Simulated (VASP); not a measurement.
# Li2S (Fm-3m) in VASP: a series of runs

Li2S is run at these levels: LDA; tasks: single point.

Program: VASP 6.6.1. These are calculated values, not measurements. Logs are shortened: lines on timing, memory, paths and dates and some standing lists are left out, and cuts for length are marked.

**1. The cell of the first run**

It takes space group Fm-3m (No. 225, cubic). The conventional cell has a = 5.573 Å, b = 5.573 Å, c = 5.573 Å, α = 90.00°, β = 90.00°, γ = 90.00°. Within 3.2 Å of S (site symmetry m-3m) lie 8 Li at 2.41 Å. Li (site symmetry -43m) has 4 S at 2.41 Å and 6 Li at 2.79 Å within 3.2 Å.

**2. Single point, LDA**

Input file INCAR:

```
ALGO = Normal
EDIFF = 1E-6
ENCUT = 750
GGA = CA
GGA_COMPAT = F
ISIF = 2
ISMEAR = -1
LASPH = T
LCHARG = F
LREAL = F
LWAVE = F
NBANDS = 13
NELM = 120
PREC = Accurate
SIGMA = 0.05
```

Input file KPOINTS:

```
k-points
0
Gamma
  7 7 7
```

Input file POSCAR:

```
Li2S
1.0
    0.0000000000      2.7864326862      2.7864326862
    2.7864326862      0.0000000000      2.7864326862
    2.7864326862      2.7864326862      0.0000000000
S Li
1 2
Direct
    0.0000000000      0.0000000000      0.0000000000
    0.7500000000      0.7500000000      0.7500000000
    0.2500000000      0.2500000000      0.2500000000
```

Potentials or basis: VASP PAW LDA potentials, release 64 (S, Li_sv).

Launch:

```
cat potpaw_LDA.64/S/POTCAR potpaw_LDA.64/Li_sv/POTCAR > POTCAR
mpirun -np 1 vasp_std > vasp.out
```

OUTCAR:

```text
EDIFF = 1E-6
   ENCUT = 750
   GGA = CA
   ISIF = 2
   ISMEAR = -1
   LASPH = T
   LREAL = F
   NELM = 120
   PREC = Accurate

 ion  position               nearest neighbor table
   1  0.000  0.000  0.000-   2 2.41   2 2.41   2 2.41   2 2.41   3 2.41   3 2.41   3 2.41   3 2.41

   2  0.750  0.750  0.750-   1 2.41   1 2.41   1 2.41   1 2.41
   3  0.250  0.250  0.250-   1 2.41   1 2.41   1 2.41   1 2.41

  LATTYP: Found a face centered cubic cell.
 ALAT       =     5.5728653724

  Lattice vectors:

 A1 = (   0.0000000000,   2.7864326862,   2.7864326862)
 A2 = (   2.7864326862,   0.0000000000,   2.7864326862)
 A3 = (   2.7864326862,   2.7864326862,   0.0000000000)

Analysis of symmetry for initial positions (statically):
=====================================================================
 Subroutine PRICEL returns:
 Original cell was already a primitive cell.

 Routine SETGRP: Setting up the symmetry group for a
 face centered cubic supercell.

 Subroutine GETGRP returns: Found 48 space group operations
 (whereof 48 operations were pure point group operations)
 out of a pool of 48 trial point group operations.

The static configuration has the point symmetry O_h .

Analysis of symmetry for dynamics (positions and initial velocities):
=====================================================================
 Subroutine PRICEL returns:
 Original cell was already a primitive cell.

 Routine SETGRP: Setting up the symmetry group for a
 face centered cubic supercell.

 Subroutine GETGRP returns: Found 48 space group operations
 (whereof 48 operations were pure point group operations)
 out of a pool of 48 trial point group operations.

The dynamic configuration has the point symmetry O_h .

 Subroutine INISYM returns: Found 48 space group operations
 (whereof 48 operations are pure point group operations),
 and found     1 'primitive' translations

----------------------------------------------------------------------------------------

                                     Primitive cell

  volume of cell :      43.2689

  direct lattice vectors                    reciprocal lattice vectors
     0.000000000  2.786432686  2.786432686    -0.179440904  0.179440904  0.179440904
     2.786432686  0.000000000  2.786432686     0.179440904 -0.179440904  0.179440904
     2.786432686  2.786432686  0.000000000     0.179440904  0.179440904 -0.179440904

  length of vectors
     3.940610895  3.940610895  3.940610895     0.310800763  0.310800763  0.310800763

  position of ions in fractional coordinates (direct lattice)
     0.000000000  0.000000000  0.000000000
     0.750000000  0.750000000  0.750000000
     0.250000000  0.250000000  0.250000000

  ion indices of the primitive-cell ions
   primitive index   ion index
                 1           1
                 2           2
                 3           3

----------------------------------------------------------------------------------------

 KPOINTS: k-points

Automatic generation of k-mesh.
 Grid dimensions read from file:
 generate k-points for:    7    7    7

 Generating k-lattice:

  Cartesian coordinates                     Fractional coordinates (reciprocal lattice)
    -0.025634415  0.025634415  0.025634415     0.142857143  0.000000000  0.000000000
     0.025634415 -0.025634415  0.025634415     0.000000000  0.142857143  0.000000000
     0.025634415  0.025634415 -0.025634415     0.000000000  0.000000000  0.142857143

  Length of vectors
     0.044400109  0.044400109  0.044400109

  Shift w.r.t. Gamma in fractional coordinates (k-lattice)
     0.000000000  0.000000000  0.000000000

 Subroutine IBZKPT returns following result:
 ===========================================

 Found     20 irreducible k-points:

 Following reciprocal coordinates:
            Coordinates               Weight
  0.000000  0.000000  0.000000      1.000000
  0.142857  0.000000  0.000000      8.000000
  0.285714  0.000000  0.000000      8.000000
  0.428571  0.000000  0.000000      8.000000
  0.142857  0.142857  0.000000      6.000000
  0.285714  0.142857  0.000000     24.000000
[... 12 lines left out ...]
 -0.428571  0.428571  0.142857     24.000000
 -0.285714  0.428571  0.142857     24.000000
   k-points           NKPTS =     20   k-points in BZ     NKDIM =     20   number of bands    NBANDS=     13
   number of dos      NEDOS =    301   number of ions     NIONS =      3
   total plane-waves  NPLWV =  46656
   dimension x,y,z NGX =    36 NGY =   36 NGZ =   36
   dimension x,y,z NGXF=    72 NGYF=   72 NGZF=   72
   ions per type =               1   2
   NGX,Y,Z   is equivalent  to a cutoff of  15.19, 15.19, 15.19 a.u.
   NGXF,Y,Z  is equivalent  to a cutoff of  30.38, 30.38, 30.38 a.u.
 SYSTEM =  unknown system
   PREC   = accura    normal or accurate (medium, high low for compatibility)
   ISTART =      0    job   : 0-new  1-cont  2-samecut
   ICHARG =      2    charge: 1-file 2-atom 10-const
   ISPIN  =      1    spin polarized calculation?
   LNONCOLLINEAR =      F non collinear calculations
   LSORBIT =      F    spin-orbit coupling
   LASPH  =      T    aspherical Exc in radial PAW
   ENCUT  =  750.0 eV  55.12 Ry    7.42 a.u.   8.80  8.80  8.80*2*pi/ulx,y,z
   NELM   =    120;   NELMIN=  2; NELMDL= -5     # of ELM steps
   EDIFF  = 0.1E-05   stopping-criterion for ELM
   LREAL  =      F    real-space projection
[... 7 lines left out ...]
   TEBEG  =    0.0;   TEEND  =   0.0 temperature during run
   PSTRESS=    0.0 pullay stress
   NELECT =      12.0000    total number of electrons
   NUPDOWN=      -1.0000    fix difference up-down
   EMIN   =  10.00;   EMAX   =-10.00  energy-range for DOS
   EFERMI =   0.00;   METHOD = LEGACY
   ISMEAR =    -1;   SIGMA  =   0.05  broadening in eV -4-tet -1-fermi 0-gaus
   EFERMI_NEDOS =   21; number of points for ismear=-14 and -15
   IALGO  =     38    algorithm
   IMIX   =      4    mixing-type and parameters
     AMIX     =   0.40;   BMIX     =  1.00
     AMIX_MAG =   1.60;   BMIX_MAG =  1.00
  volume/ion in A,a.u.               =      14.42        97.33
  Fermi-wavevector in a.u.,A,eV,Ry     =   1.067604  2.017478 15.507613  1.139777
  Thomas-Fermi vector in A             =   2.203225
   LORBIT       =      0    0 simple, 1 ext, 2 COOP (PROOUT), +10 PAW based schemes
   GGA     = CA    functional components
   LHFCALC =     F    Hartree Fock is set to
   AEXX    =    0.0000 exact exchange contribution
   IVDW    =     0    specifies the selected vdW correction
   LEPSILON=     F    determine dielectric tensor
   LRPA    =     F    only Hartree local field effects (RPA)
 non-spin polarized calculation
  energy-cutoff  :      750.00
  volume of cell :       43.27
 maximum number of plane-waves:      2027
   NGX = 17   NGY = 17   NGZ = 17

 number of electron      11.9999997 magnetization

 Free energy of the ion-electron system (eV)
  ---------------------------------------------------
  ext. energy  EPLUGINS =         0.00000000
  ---------------------------------------------------
  free energy    TOTEN  =       -13.01371867 eV

  energy without entropy =      -13.01371867  energy(sigma->0) =      -13.01371867

 E-fermi :   2.9106     XC(G=0):  -9.0773

 val. band max:        1.8148523499   @ k =   0.0000   0.0000   0.0000
 cond. band min:       5.0928593936   @ k =   0.4286   0.4286   0.0000
 fundamental gap:      3.2780070437
 Fermi energy:         2.9106412930

 k-point     1 :       0.0000    0.0000    0.0000
  band No.  band energies     occupation
      1     -41.2765      2.00000
      2     -41.2139      2.00000
      3      -9.3421      2.00000
      4       1.8149      2.00000
      5       1.8149      2.00000
      6       1.8149      2.00000
      7       6.2264      0.00000
      8       7.8504      0.00000
      9       7.8504      0.00000
     10       7.8504      0.00000
     11      13.1131      0.00000
     12      13.1131      0.00000
     13      14.2767      0.00000

 k-point     2 :       0.1429    0.0000    0.0000
  band No.  band energies     occupation
      1     -41.2731      2.00000
      2     -41.2168      2.00000
      3      -9.2606      2.00000
      4       0.9896      2.00000
      5       1.6854      2.00000
      6       1.6854      2.00000
      7       6.7485      0.00000
      8       8.1689      0.00000
      9       8.1689      0.00000
     10       8.4048      0.00000
     11      11.9195      0.00000
     12      11.9195      0.00000
     13      14.5402      0.00000

 k-point     3 :       0.2857    0.0000    0.0000
  band No.  band energies     occupation
      1     -41.2638      2.00000
      2     -41.2249      2.00000
      3      -9.0611      2.00000
      4      -0.3584      2.00000
      5       1.4344      2.00000
      6       1.4344      2.00000
      7       7.4605      0.00000
      8       8.4587      0.00000
      9       8.4587      0.00000
     10       9.5479      0.00000
     11      11.8567      0.00000
     12      11.8567      0.00000
     13      15.2749      0.00000
[... 241 lines left out ...]
 k-point    19 :      -0.4286    0.4286    0.1429
  band No.  band energies     occupation
      1     -41.2508      2.00000
      2     -41.2359      2.00000
      3      -8.7321      2.00000
      4      -0.4928      2.00000
      5       0.1062      2.00000
      6       0.1815      2.00000
      7       6.1537      0.00000
      8       9.5562      0.00000
      9      10.2717      0.00000
     10      12.5923      0.00000
     11      12.9125      0.00000
     12      14.1052      0.00000
     13      15.4787      0.00000

 k-point    20 :      -0.2857    0.4286    0.1429
  band No.  band energies     occupation
      1     -41.2446      2.00000
      2     -41.2421      2.00000
      3      -8.7108      2.00000
      4      -0.5029      2.00000
      5      -0.2214      2.00000
      6       0.2936      2.00000
      7       7.0053      0.00000
      8       9.3159      0.00000
      9      10.7360      0.00000
     10      11.2814      0.00000
     11      13.0012      0.00000
     12      13.1609      0.00000
     13      15.6519      0.00000

------------------------ aborting loop because EDIFF is reached ----------------------------------------

  FORCE on cell =-STRESS in cart. coord.  units (eV):
  Direction    XX          YY          ZZ          XY          YZ          ZX
  --------------------------------------------------------------------------------------
  -------------------------------------------------------------------------------------
  Total       -0.0626869     -0.0626869     -0.0626869      0.0000000     -0.0000000     -0.0000000
  in kB       -2.3211948     -2.3211948     -2.3211948      0.0000000     -0.0000000     -0.0000000
  external PRESSURE =      -2.3211948 kB  Pullay stress =       0.0000000 kB

 VOLUME and BASIS-vectors are now :
 -----------------------------------------------------------------------------
  energy-cutoff  :      750.00
  volume of cell :       43.27
      direct lattice vectors                 reciprocal lattice vectors
     0.000000000  2.786432686  2.786432686    -0.179440904  0.179440904  0.179440904
     2.786432686  0.000000000  2.786432686     0.179440904 -0.179440904  0.179440904
     2.786432686  2.786432686  0.000000000     0.179440904  0.179440904 -0.179440904

 POSITION                                       TOTAL-FORCE (eV/Angst)
 -----------------------------------------------------------------------------------
      0.00000      0.00000      0.00000         0.000000     -0.000000      0.000000
      4.17965      4.17965      4.17965        -0.000000      0.000000      0.000000
      1.39322      1.39322      1.39322         0.000000      0.000000     -0.000000
 -----------------------------------------------------------------------------------
    total drift:                                0.000000      0.000000      0.000000

  FREE ENERGIE OF THE ION-ELECTRON SYSTEM (eV)
  ---------------------------------------------------
  free  energy   TOTEN  =       -13.0137186687 eV

  energy  without entropy=      -13.0137186687  energy(sigma->0) =      -13.01371867
```

Run time: 12 s. Hardware: 1 thread of Intel Xeon Platinum 8259CL at 2.50GHz (Skylake/Cascade Lake), shared host; peak memory 0.17 GiB.

Results:

```yaml
Free_energy: -13.0137 eV
Pressure: -0.2 GPa
Band_gap_on_the_k_mesh: 3.28 eV (least direct gap 4.41 eV)
```

Caveat: an odd mesh through Γ misses points on the zone boundary, where band edges can lie. As with any semilocal functional, this LDA gap is likely too small.

**3. Single point, LDA**

This run uses another cell than the first one, of 14.73 Å³/atom.

Input file INCAR:

```
  PREC = Accurate
  ENCUT = 750
  EDIFF = 1E-6
  ISMEAR = -1
  SIGMA = 0.05
  LREAL = False
  LASPH = True
  NELM = 120
  ALGO = Normal
  ISIF = 2
  LWAVE = False
  LCHARG = False
  GGA = CA
  NBANDS = 13
  GGA_COMPAT = False
```

Input file KPOINTS:

```
regular mesh
0
Gamma
  7 7 7
```

Input file POSCAR:

```
Li2S
1.0
    0.0000000000      2.8060560982      2.8060560982
    2.8060560982      0.0000000000      2.8060560982
    2.8060560982      2.8060560982      0.0000000000
S Li
1 2
Direct
    0.0000000000      0.0000000000      0.0000000000
    0.7500000000      0.7500000000      0.7500000000
    0.2500000000      0.2500000000      0.2500000000
```

Potentials or basis: VASP PAW LDA potentials, release 64 (S, Li_sv).

Launch:

```
cat potpaw_LDA.64/S/POTCAR potpaw_LDA.64/Li_sv/POTCAR > POTCAR
mpirun -np 1 vasp_std > vasp.out
```

OUTCAR:

```text
PREC = Accurate
   ENCUT = 750
   EDIFF = 1E-6
   ISMEAR = -1
   LREAL = False
   LASPH = True
   NELM = 120
   ISIF = 2
   GGA = CA

 ion  position               nearest neighbor table
   1  0.000  0.000  0.000-   2 2.43   3 2.43   2 2.43   2 2.43   2 2.43   3 2.43   3 2.43   3 2.43

   2  0.750  0.750  0.750-   1 2.43   1 2.43   1 2.43   1 2.43
   3  0.250  0.250  0.250-   1 2.43   1 2.43   1 2.43   1 2.43

  LATTYP: Found a face centered cubic cell.
 ALAT       =     5.6121121964
[... 505 lines left out ...]

  FORCE on cell =-STRESS in cart. coord.  units (eV):
  Direction    XX          YY          ZZ          XY          YZ          ZX
  --------------------------------------------------------------------------------------
  -------------------------------------------------------------------------------------
  Total       -0.3168613     -0.3168613     -0.3168613      0.0000000      0.0000000      0.0000000
  in kB      -11.4884299    -11.4884299    -11.4884299      0.0000000      0.0000000      0.0000000
  external PRESSURE =     -11.4884299 kB  Pullay stress =       0.0000000 kB

 VOLUME and BASIS-vectors are now :
 -----------------------------------------------------------------------------
  energy-cutoff  :      750.00
  volume of cell :       44.19
      direct lattice vectors                 reciprocal lattice vectors
     0.000000000  2.806056098  2.806056098    -0.178186031  0.178186031  0.178186031
     2.806056098  0.000000000  2.806056098     0.178186031 -0.178186031  0.178186031
     2.806056098  2.806056098  0.000000000     0.178186031  0.178186031 -0.178186031

 POSITION                                       TOTAL-FORCE (eV/Angst)
 -----------------------------------------------------------------------------------
      0.00000      0.00000      0.00000        -0.000000     -0.000000     -0.000000
      4.20908      4.20908      4.20908        -0.000000     -0.000000     -0.000000
      1.40303      1.40303      1.40303         0.000000      0.000000      0.000000
 -----------------------------------------------------------------------------------
    total drift:                                0.000000      0.000000      0.000000

  FREE ENERGIE OF THE ION-ELECTRON SYSTEM (eV)
  ---------------------------------------------------
  free  energy   TOTEN  =       -13.0102741781 eV

  energy  without entropy=      -13.0102741781  energy(sigma->0) =      -13.01027418
```

Wall time 13 s (1 thread of Intel Xeon Platinum 8259CL at 2.50GHz (Skylake/Cascade Lake), shared host); peak memory 0.17 GiB.

What came out:

- Free energy: -13.0103 eV
- Pressure: -1.1 GPa
- Band gap on the k mesh: 3.29 eV (least direct gap 4.30 eV)

Levels at points of the mesh, in eV from the valence-band top:
```tsv
k point	band 2	band 3	band 4	band 5	band 6	band 7	band 8	band 9	band 10	band 11
(0.00, 0.00, 0.00)	-43.07	-11.10	0.00	0.00	0.00	4.30	6.03	6.03	6.03	11.24
```

Caveat: an odd mesh through Γ misses points on the zone boundary, where band edges can lie.

**4. Single point, LDA**

This run uses another cell than the first one, of 15.04 Å³/atom.

Input file INCAR:

```
SYSTEM = Li2S
PREC = Accurate
ENCUT = 750
EDIFF = 1E-6
ISMEAR = -1
SIGMA = 0.05
LREAL = .FALSE.
LASPH = .TRUE.
NELM = 120
ALGO = Normal
ISIF = 2
LWAVE = .FALSE.
LCHARG = .TRUE.
LELF = .TRUE.
LVHAR = .TRUE.
NBANDS = 13
GGA_COMPAT = .FALSE.
```

Input file KPOINTS:

```
Automatic mesh
0
G
  7 7 7
  0 0 0
```

Input file POSCAR:

```
Li2S
1.0
    0.0000000000      2.8254088207      2.8254088207
    2.8254088207      0.0000000000      2.8254088207
    2.8254088207      2.8254088207      0.0000000000
S Li
1 2
Direct
    0.0000000000      0.0000000000      0.0000000000
    0.7500000000      0.7500000000      0.7500000000
    0.2500000000      0.2500000000      0.2500000000
```

Launch:

```
cat potpaw_LDA.64/S/POTCAR potpaw_LDA.64/Li_sv/POTCAR > POTCAR
mpirun -np 1 vasp_std > vasp.out
```

Run time: 14 s. Hardware: 1 thread of Intel Xeon Platinum 8259CL at 2.50GHz (Skylake/Cascade Lake), shared host; peak memory 0.17 GiB.

The run converged. Its results:

```
Free energy            : -13.0018 eV
Pressure               : -2.0 GPa
Band gap on the k mesh : 3.30 eV (least direct gap 4.19 eV)
```

Levels at points of the mesh, in eV from the valence-band top:
```tsv
k point	band 4	band 5	band 6	band 7	band 8	band 9
(0.00, 0.00, 0.00)	0.00	0.00	0.00	4.19	6.03	6.03
```

Caveat: an odd mesh through Γ misses points on the zone boundary, where band edges can lie.

**5. Single point, LDA**

This run uses another cell than the first one, of 15.34 Å³/atom.

Input file INCAR:

```
ALGO = Normal ; EDIFF = 1E-6
ENCUT = 750 ; GGA_COMPAT = F
ISIF = 2 ; ISMEAR = -1
LASPH = T ; LCHARG = F
LREAL = F ; LWAVE = F
NBANDS = 13 ; NELM = 120
PREC = Accurate ; SIGMA = 0.05
```

Input file KPOINTS:

```
k-points
0
Gamma
  7 7 7
```

Input file POSCAR:

```
Li2S
1.0
    0.0000000000      2.8445000000      2.8445000000
    2.8445000000      0.0000000000      2.8445000000
    2.8445000000      2.8445000000      0.0000000000
S Li
1 2
Direct
    0.0000000000      0.0000000000      0.0000000000
    0.7500000000      0.7500000000      0.7500000000
    0.2500000000      0.2500000000      0.2500000000
```

Launch:

```
cat potpaw_LDA.64/S/POTCAR potpaw_LDA.64/Li_sv/POTCAR > POTCAR
mpirun -np 1 vasp_std > vasp.out
```

It took 12 s on 1 thread of Intel Xeon Platinum 8259CL at 2.50GHz (Skylake/Cascade Lake), shared host; peak memory 0.17 GiB.

Results (log left out):

| Item | Value |
| --- | --- |
| Free energy | -12.9888 eV |
| Pressure | -2.7 GPa |
| Band gap on the k mesh | 3.32 eV (least direct gap 4.09 eV) |

Levels at points of the mesh, in eV from the valence-band top:
| k point | band 2 | band 3 | band 4 | band 5 | band 6 | band 7 | band 8 | band 9 | band 10 | band 11 |
| --- | --- | --- | --- | --- | --- | --- | --- | --- | --- | --- |
| (0.00, 0.00, 0.00) | -43.14 | -10.99 | 0.00 | 0.00 | 0.00 | 4.09 | 6.02 | 6.02 | 6.02 | 11.14 |

Caveat: an odd mesh through Γ misses points on the zone boundary, where band edges can lie.

(Part 1 of 2 ends here.)
